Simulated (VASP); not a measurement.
# InGa3P4 (P-4m2) in VASP: a series of runs

The runs below take InGa3P4 through single point, with PBE.

Everything below comes from runs of VASP 6.6.1. Logs are shortened: lines on timing, memory, paths and dates and some standing lists are left out, and cuts for length are marked.

## (1) The cell of the first run

The structure is tetragonal, space group P-4m2 (No. 115). The conventional cell has a = 3.927 Å, b = 3.927 Å, c = 11.177 Å, α = 90.00°, β = 90.00°, γ = 90.00°. Ga (site symmetry 2mm) has 4 P at 2.37 to 2.38 Å within 3.1 Å. Within 3.1 Å of Ga (site symmetry -4m2) lie 4 P at 2.38 Å. P (site symmetry 2mm) has 4 Ga at 2.38 Å within 3.1 Å. P (site symmetry 2mm) has 2 Ga at 2.37 Å and 2 In at 2.52 Å within 3.1 Å. Within 3.3 Å of In (site symmetry -4m2) lie 4 P at 2.52 Å.

## (2) Single point, PBE

File INCAR:

```
ALGO = Normal ; EDIFF = 1E-7
ENCUT = 520 ; GGA = PE
ISIF = 2 ; ISMEAR = -1
LASPH = T ; LCHARG = F
LREAL = F ; LWAVE = F
NBANDS = 46 ; NELM = 100
PREC = Accurate ; SIGMA = 0.02
```

File KPOINTS:

```
k-points
0
Gamma
  6 6 2
```

File POSCAR:

```
InGa3P4
1.0
    3.9272950548      0.0000000000      0.0000000000
    0.0000000000      3.9272950548      0.0000000000
    0.0000000000      0.0000000000     11.1772445164
Ga P In
3 4 1
Direct
    0.0000000000      0.0000000000      0.7599994376
    0.5000000000      0.5000000000      0.0000000000
    0.0000000000      0.0000000000      0.2400005624
    0.0000000000      0.5000000000      0.8800760305
    0.5000000000      0.0000000000      0.1199239695
    0.0000000000      0.5000000000      0.3587159702
    0.5000000000      0.0000000000      0.6412840298
    0.5000000000      0.5000000000      0.5000000000
```

Potentials or basis: VASP PAW PBE potentials, release 64 (Ga_d, P, In_d).

Launch:

```sh
> cat potpaw_PBE.64/Ga_d/POTCAR potpaw_PBE.64/P/POTCAR potpaw_PBE.64/In_d/POTCAR > POTCAR
> mpirun -np 1 vasp_std > vasp.out
```

OUTCAR:

```text
EDIFF = 1E-7
   ENCUT = 520
   GGA = PE
   ISIF = 2
   ISMEAR = -1
   LASPH = T
   LREAL = F
   NELM = 100
   PREC = Accurate

 ion  position               nearest neighbor table
   1  0.000  0.000  0.760-   7 2.37   7 2.37   4 2.38   4 2.38
   2  0.500  0.500  0.000-   4 2.38   5 2.38   5 2.38   4 2.38
   3  0.000  0.000  0.240-   6 2.37   6 2.37   5 2.38   5 2.38
   4  0.000  0.500  0.880-   2 2.38   2 2.38   1 2.38   1 2.38
   5  0.500  0.000  0.120-   2 2.38   2 2.38   3 2.38   3 2.38
   6  0.000  0.500  0.359-   3 2.37   3 2.37   8 2.52   8 2.52
   7  0.500  0.000  0.641-   1 2.37   1 2.37   8 2.52   8 2.52
   8  0.500  0.500  0.500-   6 2.52   7 2.52   7 2.52   6 2.52

  LATTYP: Found a simple tetragonal cell.
 ALAT       =     3.9272950548
 C/A-ratio  =     2.8460414510

  Lattice vectors:

 A1 = (   3.9272950548,   0.0000000000,   0.0000000000)
 A2 = (   0.0000000000,   3.9272950548,   0.0000000000)
 A3 = (   0.0000000000,   0.0000000000,  11.1772445164)

Analysis of symmetry for initial positions (statically):
=====================================================================
 Subroutine PRICEL returns:
 Original cell was already a primitive cell.

 Routine SETGRP: Setting up the symmetry group for a
 simple tetragonal supercell.

 Subroutine GETGRP returns: Found  8 space group operations
 (whereof  8 operations were pure point group operations)
 out of a pool of 16 trial point group operations.

The static configuration has the point symmetry D_2d.

Analysis of symmetry for dynamics (positions and initial velocities):
=====================================================================
 Subroutine PRICEL returns:
 Original cell was already a primitive cell.

 Routine SETGRP: Setting up the symmetry group for a
 simple tetragonal supercell.

 Subroutine GETGRP returns: Found  8 space group operations
 (whereof  8 operations were pure point group operations)
 out of a pool of 16 trial point group operations.

The dynamic configuration has the point symmetry D_2d.

 Subroutine INISYM returns: Found  8 space group operations
 (whereof  8 operations are pure point group operations),
 and found     1 'primitive' translations

----------------------------------------------------------------------------------------

                                     Primitive cell

  volume of cell :     172.3939

  direct lattice vectors                    reciprocal lattice vectors
     3.927295055  0.000000000  0.000000000     0.254628182  0.000000000  0.000000000
     0.000000000  3.927295055  0.000000000     0.000000000  0.254628182  0.000000000
     0.000000000  0.000000000 11.177244516     0.000000000  0.000000000  0.089467489

  length of vectors
     3.927295055  3.927295055 11.177244516     0.254628182  0.254628182  0.089467489

  position of ions in fractional coordinates (direct lattice)
     0.000000000  0.000000000  0.759999438
     0.500000000  0.500000000  0.000000000
     0.000000000  0.000000000  0.240000562
     0.000000000  0.500000000  0.880076030
     0.500000000  0.000000000  0.119923970
     0.000000000  0.500000000  0.358715970
     0.500000000  0.000000000  0.641284030
     0.500000000  0.500000000  0.500000000

  ion indices of the primitive-cell ions
   primitive index   ion index
                 1           1
                 2           2
                 3           3
                 4           4
                 5           5
                 6           6
                 7           7
                 8           8

----------------------------------------------------------------------------------------

 KPOINTS: k-points

Automatic generation of k-mesh.
 Grid dimensions read from file:
 generate k-points for:    6    6    2

 Generating k-lattice:

  Cartesian coordinates                     Fractional coordinates (reciprocal lattice)
     0.042438030  0.000000000  0.000000000     0.166666667  0.000000000  0.000000000
     0.000000000  0.042438030  0.000000000     0.000000000  0.166666667  0.000000000
     0.000000000  0.000000000  0.044733744     0.000000000  0.000000000  0.500000000

  Length of vectors
     0.042438030  0.042438030  0.044733744

  Shift w.r.t. Gamma in fractional coordinates (k-lattice)
     0.000000000  0.000000000  0.000000000

 Subroutine IBZKPT returns following result:
 ===========================================

 Found     20 irreducible k-points:

 Following reciprocal coordinates:
            Coordinates               Weight
  0.000000  0.000000  0.000000      1.000000
  0.166667  0.000000  0.000000      4.000000
  0.333333  0.000000  0.000000      4.000000
  0.500000  0.000000  0.000000      2.000000
  0.166667  0.166667  0.000000      4.000000
  0.333333  0.166667  0.000000      8.000000
[... 12 lines left out ...]
  0.500000  0.333333  0.500000      4.000000
  0.500000  0.500000  0.500000      1.000000
   k-points           NKPTS =     20   k-points in BZ     NKDIM =     20   number of bands    NBANDS=     46
   number of dos      NEDOS =    301   number of ions     NIONS =      8
   total plane-waves  NPLWV =  75600
   dimension x,y,z NGX =    30 NGY =   30 NGZ =   84
   dimension x,y,z NGXF=    60 NGYF=   60 NGZF=  168
   ions per type =               3   4   1
   NGX,Y,Z   is equivalent  to a cutoff of  12.70, 12.70, 12.49 a.u.
   NGXF,Y,Z  is equivalent  to a cutoff of  25.40, 25.40, 24.99 a.u.
 SYSTEM =  unknown system
   PREC   = accura    normal or accurate (medium, high low for compatibility)
   ISTART =      0    job   : 0-new  1-cont  2-samecut
   ICHARG =      2    charge: 1-file 2-atom 10-const
   ISPIN  =      1    spin polarized calculation?
   LNONCOLLINEAR =      F non collinear calculations
   LSORBIT =      F    spin-orbit coupling
   LASPH  =      T    aspherical Exc in radial PAW
   ENCUT  =  520.0 eV  38.22 Ry    6.18 a.u.   7.30  7.30 20.78*2*pi/ulx,y,z
   NELM   =    100;   NELMIN=  2; NELMDL= -5     # of ELM steps
   EDIFF  = 0.1E-06   stopping-criterion for ELM
   LREAL  =      F    real-space projection
   EDIFFG = 0.1E-05   stopping-criterion for IOM
   NSW    =      0    number of steps for IOM
   IBRION =     -1    ionic relax: 0-MD 1-quasi-New 2-CG
   NFREE  =      0    steps in history (QN), initial steepest desc. (CG)
   ISIF   =      2    stress and relaxation
   ISYM   =      2    0-nonsym 1-usesym 2-fastsym
   POTIM  = 0.5000    time-step for ionic-motion
   TEBEG  =    0.0;   TEEND  =   0.0 temperature during run
   PSTRESS=    0.0 pullay stress
   NELECT =      72.0000    total number of electrons
   NUPDOWN=      -1.0000    fix difference up-down
   EMIN   =  10.00;   EMAX   =-10.00  energy-range for DOS
   EFERMI =   0.00;   METHOD = LEGACY
   ISMEAR =    -1;   SIGMA  =   0.02  broadening in eV -4-tet -1-fermi 0-gaus
   EFERMI_NEDOS =   21; number of points for ismear=-14 and -15
   IALGO  =     38    algorithm
   IMIX   =      4    mixing-type and parameters
     AMIX     =   0.40;   BMIX     =  1.00
     AMIX_MAG =   1.60;   BMIX_MAG =  1.00
  volume/ion in A,a.u.               =      21.55       145.42
  Fermi-wavevector in a.u.,A,eV,Ry     =   1.223710  2.312476 20.374253  1.497465
  Thomas-Fermi vector in A             =   2.358811
   LORBIT       =      0    0 simple, 1 ext, 2 COOP (PROOUT), +10 PAW based schemes
   GGA     = PE    functional components
   LHFCALC =     F    Hartree Fock is set to
   AEXX    =    0.0000 exact exchange contribution
   IVDW    =     0    specifies the selected vdW correction
   LEPSILON=     F    determine dielectric tensor
   LRPA    =     F    only Hartree local field effects (RPA)
 non-spin polarized calculation
  energy-cutoff  :      520.00
  volume of cell :      172.39
 maximum number of plane-waves:      4681
 NGX is ok and might be reduce to    30
   NGX = 15   NGY = 15   NGZ = 41

 number of electron      71.9999986 magnetization

 Free energy of the ion-electron system (eV)
  ---------------------------------------------------
  ext. energy  EPLUGINS =         0.00000000
  ---------------------------------------------------
  free energy    TOTEN  =       -35.59016966 eV

  energy without entropy =      -35.59016966  energy(sigma->0) =      -35.59016966

 E-fermi :   5.2715     XC(G=0):  -9.6644

 val. band max:        4.8336742224   @ k =   0.0000   0.0000   0.0000
 cond. band min:       6.1371817252   @ k =   0.0000   0.0000   0.0000
 fundamental gap:      1.3035075028
 Fermi energy:         5.2715231509

 k-point     1 :       0.0000    0.0000    0.0000
  band No.  band energies     occupation
      1      -9.8750      2.00000
      2      -9.8444      2.00000
      3      -9.7936      2.00000
      4      -9.7750      2.00000
      5      -9.7750      2.00000
      6      -9.7582      2.00000
[... 38 lines left out ...]
     45       8.7471      0.00000
     46       8.8144      0.00000

 k-point     2 :       0.1667    0.0000    0.0000
  band No.  band energies     occupation
      1      -9.8680      2.00000
      2      -9.8418      2.00000
      3      -9.7988      2.00000
      4      -9.7853      2.00000
      5      -9.7720      2.00000
      6      -9.7596      2.00000
[... 38 lines left out ...]
     45       8.9895      0.00000
     46       9.6020      0.00000

 k-point     3 :       0.3333    0.0000    0.0000
  band No.  band energies     occupation
      1      -9.8557      2.00000
      2      -9.8424      2.00000
      3      -9.8190      2.00000
      4      -9.8017      2.00000
      5      -9.7651      2.00000
      6      -9.7592      2.00000
[... 822 lines left out ...]
     45      11.5604      0.00000
     46      11.7286      0.00000

 k-point    20 :       0.5000    0.5000    0.5000
  band No.  band energies     occupation
      1      -9.8761      2.00000
      2      -9.8761      2.00000
      3      -9.8403      2.00000
      4      -9.8403      2.00000
      5      -9.7290      2.00000
      6      -9.7269      2.00000
[... 38 lines left out ...]
     45      12.7590      0.00000
     46      12.7760      0.00000

------------------------ aborting loop because EDIFF is reached ----------------------------------------

  FORCE on cell =-STRESS in cart. coord.  units (eV):
  Direction    XX          YY          ZZ          XY          YZ          ZX
  --------------------------------------------------------------------------------------
  -------------------------------------------------------------------------------------
  Total        2.3808634      2.3808634      2.3178261      0.0000000      0.0000000     -0.0000000
  in kB       22.1270364     22.1270364     21.5411860      0.0000000      0.0000000     -0.0000000
  external PRESSURE =      21.9317530 kB  Pullay stress =       0.0000000 kB

 VOLUME and BASIS-vectors are now :
 -----------------------------------------------------------------------------
  energy-cutoff  :      520.00
  volume of cell :      172.39
      direct lattice vectors                 reciprocal lattice vectors
     3.927295055  0.000000000  0.000000000     0.254628182  0.000000000  0.000000000
     0.000000000  3.927295055  0.000000000     0.000000000  0.254628182  0.000000000
     0.000000000  0.000000000 11.177244516     0.000000000  0.000000000  0.089467489

 POSITION                                       TOTAL-FORCE (eV/Angst)
 -----------------------------------------------------------------------------------
      0.00000      0.00000      8.49470         0.000000     -0.000000     -0.000660
      1.96365      1.96365      0.00000        -0.000000     -0.000000      0.000000
      0.00000      0.00000      2.68254        -0.000000     -0.000000      0.000660
      0.00000      1.96365      9.83682        -0.000000      0.000000     -0.000701
      1.96365      0.00000      1.34042        -0.000000      0.000000      0.000701
      0.00000      1.96365      4.00946        -0.000000      0.000000      0.020861
      1.96365      0.00000      7.16779        -0.000000      0.000000     -0.020861
      1.96365      1.96365      5.58862        -0.000000      0.000000      0.000000
 -----------------------------------------------------------------------------------
    total drift:                                0.000000      0.000000      0.000000

  FREE ENERGIE OF THE ION-ELECTRON SYSTEM (eV)
  ---------------------------------------------------
  free  energy   TOTEN  =       -35.5901696599 eV

  energy  without entropy=      -35.5901696599  energy(sigma->0) =      -35.59016966
```

Run time: 2.8 min. Hardware: 1 thread of Intel Xeon Platinum 8488C (Sapphire Rapids), shared host; peak memory 0.34 GiB.

What came out:

| Property | Result |
| --- | --- |
| Free energy | -35.5902 eV |
| Pressure | 2.2 GPa |
| Largest force | 0.021 eV/Å |
| Band gap on the k mesh | 1.30 eV |

Forces in eV/Å, atoms in the order of the input:
```
Ga   0.000  0.000 -0.001
Ga   0.000  0.000  0.000
Ga   0.000  0.000  0.001
P    0.000  0.000 -0.001
P    0.000  0.000  0.001
P    0.000  0.000  0.021
P    0.000  0.000 -0.021
In   0.000  0.000  0.000
```

Levels at points of the mesh, in eV from the valence-band top:
```
           k point  band 32  band 33  band 34  band 35  band 36  band 37  band 38  band 39  band 40  band 41
(0.00, 0.00, 0.00)    -1.43    -1.43    -0.12     0.00     0.00     1.30     1.57     1.69     2.26     2.37
(0.50, 0.00, 0.00)    -1.35    -1.31    -1.14    -1.12    -0.61     1.39     1.57     2.78     3.30     4.40
(0.50, 0.50, 0.00)    -3.31    -2.71    -2.61    -2.61    -2.50     1.63     1.63     1.78     1.99     4.55
(0.00, 0.00, 0.50)    -1.63    -0.79    -0.79    -0.44    -0.44     1.57     1.59     2.24     2.45     2.89
(0.50, 0.00, 0.50)    -2.12    -1.36    -1.35    -1.32    -0.62     2.26     2.31     2.38     2.83     4.17
(0.50, 0.50, 0.50)    -3.06    -2.96    -2.93    -2.93    -2.93     2.62     2.62     2.75     2.75     2.76
```

Caveat: spin-orbit coupling is left out, which moves the levels of the heavy elements. A k mesh can miss the band edges.

## (3) Single point, PBE

This run uses another cell than the first one, of 22.18 Å³/atom.

File INCAR:

```
  PREC = Accurate
  ENCUT = 520
  EDIFF = 1E-6
  ISMEAR = -1
  SIGMA = 0.02
  LREAL = F
  LASPH = T
  NELM = 60
  ALGO = Normal
  ISIF = 2
  LWAVE = F
  LCHARG = T
  GGA = PE
  LELF = T
  LVHAR = T
  NBANDS = 46
```

File KPOINTS:

```
regular mesh
0
Gamma
  6 6 2
```

File POSCAR:

```
InGa3P4
1.0
    3.9670754861      0.0000000000      0.0000000000
    0.0000000000      3.9670754861      0.0000000000
    0.0000000000      0.0000000000     11.2753582676
Ga P In
3 4 1
Direct
    0.0000000000      0.0000000000      0.7597565197
    0.5000000000      0.5000000000      0.0000000000
    0.0000000000      0.0000000000      0.2402434803
    0.0000000000      0.5000000000      0.8799512549
    0.5000000000      0.0000000000      0.1200487451
    0.0000000000      0.5000000000      0.3591235570
    0.5000000000      0.0000000000      0.6408764430
    0.5000000000      0.5000000000      0.5000000000
```

Potentials or basis: VASP PAW PBE potentials, release 64 (Ga_d, P, In_d).

Launch:

```sh
> cat potpaw_PBE.64/Ga_d/POTCAR potpaw_PBE.64/P/POTCAR potpaw_PBE.64/In_d/POTCAR > POTCAR
> mpirun -np 1 vasp_std > vasp.out
```

OUTCAR:

```text
PREC = Accurate
   ENCUT = 520
   EDIFF = 1E-6
   ISMEAR = -1
   LREAL = F
   LASPH = T
   NELM = 60
   ISIF = 2
   GGA = PE

 ion  position               nearest neighbor table
   1  0.000  0.000  0.760-   7 2.39   7 2.39   4 2.40   4 2.40
   2  0.500  0.500  0.000-   4 2.40   5 2.40   5 2.40   4 2.40
   3  0.000  0.000  0.240-   6 2.39   6 2.39   5 2.40   5 2.40
   4  0.000  0.500  0.880-   2 2.40   2 2.40   1 2.40   1 2.40
   5  0.500  0.000  0.120-   2 2.40   2 2.40   3 2.40   3 2.40
   6  0.000  0.500  0.359-   3 2.39   3 2.39   8 2.54   8 2.54
   7  0.500  0.000  0.641-   1 2.39   1 2.39   8 2.54   8 2.54
   8  0.500  0.500  0.500-   6 2.54   7 2.54   7 2.54   6 2.54

  LATTYP: Found a simple tetragonal cell.
 ALAT       =     3.9670754861
 C/A-ratio  =     2.8422343631

  Lattice vectors:

 A1 = (   3.9670754861,   0.0000000000,   0.0000000000)
 A2 = (   0.0000000000,   3.9670754861,   0.0000000000)
 A3 = (   0.0000000000,   0.0000000000,  11.2753582676)

Analysis of symmetry for initial positions (statically):
[... 185 lines left out ...]
 Fermi energy:         5.0040228278

 k-point     1 :       0.0000    0.0000    0.0000
  band No.  band energies     occupation
      1     -10.1163      2.00000
      2     -10.0893      2.00000
      3     -10.0418      2.00000
      4     -10.0277      2.00000
      5     -10.0277      2.00000
      6     -10.0131      2.00000
[... 969 lines left out ...]
     45      12.3706      0.00000
     46      12.4968      0.00000

------------------------ aborting loop because EDIFF is reached ----------------------------------------

  FORCE on cell =-STRESS in cart. coord.  units (eV):
  Direction    XX          YY          ZZ          XY          YZ          ZX
  --------------------------------------------------------------------------------------
  -------------------------------------------------------------------------------------
  Total        0.0044861      0.0044861      0.0044429      0.0000000      0.0000000      0.0000000
  in kB        0.0405052      0.0405052      0.0401153      0.0000000      0.0000000      0.0000000
  external PRESSURE =       0.0403752 kB  Pullay stress =       0.0000000 kB

 VOLUME and BASIS-vectors are now :
 -----------------------------------------------------------------------------
  energy-cutoff  :      520.00
  volume of cell :      177.45
      direct lattice vectors                 reciprocal lattice vectors
     3.967075486  0.000000000  0.000000000     0.252074861  0.000000000  0.000000000
     0.000000000  3.967075486  0.000000000     0.000000000  0.252074861  0.000000000
     0.000000000  0.000000000 11.275358268     0.000000000  0.000000000  0.088688978

 POSITION                                       TOTAL-FORCE (eV/Angst)
 -----------------------------------------------------------------------------------
      0.00000      0.00000      8.56653         0.000000     -0.000000      0.000480
      1.98354      1.98354      0.00000        -0.000000      0.000000      0.000000
      0.00000      0.00000      2.70883        -0.000000     -0.000000     -0.000480
      0.00000      1.98354      9.92177        -0.000000     -0.000000     -0.000022
      1.98354      0.00000      1.35359        -0.000000     -0.000000      0.000022
      0.00000      1.98354      4.04925         0.000000     -0.000000      0.004918
      1.98354      0.00000      7.22611        -0.000000     -0.000000     -0.004918
      1.98354      1.98354      5.63768        -0.000000      0.000000      0.000000
 -----------------------------------------------------------------------------------
    total drift:                                0.000000      0.000000      0.000000

  FREE ENERGIE OF THE ION-ELECTRON SYSTEM (eV)
  ---------------------------------------------------
  free  energy   TOTEN  =       -35.6243264376 eV

  energy  without entropy=      -35.6243264376  energy(sigma->0) =      -35.62432644
```

stdout:

```text
POSCAR found type information on POSCAR GaP In
 POSCAR found :  3 types and       8 ions
 scaLAPACK will be used
 LDA part: xc-table for (Slater+PW92), standard interpolation
 POSCAR, INCAR and KPOINTS ok, starting setup
 FFT: planning ... GRIDC
 FFT: planning ... GRID_SOFT
 FFT: planning ... GRID
 WAVECAR not read
 entering main loop
```

Run time: 2.9 min. Hardware: 1 thread of Intel Xeon Platinum 8488C (Sapphire Rapids), shared host; peak memory 0.34 GiB.

What came out:

```
Free energy            : -35.6243 eV
Pressure               : 0.0 GPa
Largest force          : 0.005 eV/Å
Band gap on the k mesh : 1.11 eV
```

Forces on the atoms (eV/Å):
```
Ga   0.000  0.000  0.000
Ga   0.000  0.000  0.000
Ga   0.000  0.000  0.000
P    0.000  0.000  0.000
P    0.000  0.000  0.000
P    0.000  0.000  0.005
P    0.000  0.000 -0.005
In   0.000  0.000  0.000
```

Caveat: spin-orbit coupling is left out, which moves the levels of the heavy elements. A k mesh can miss the band edges.
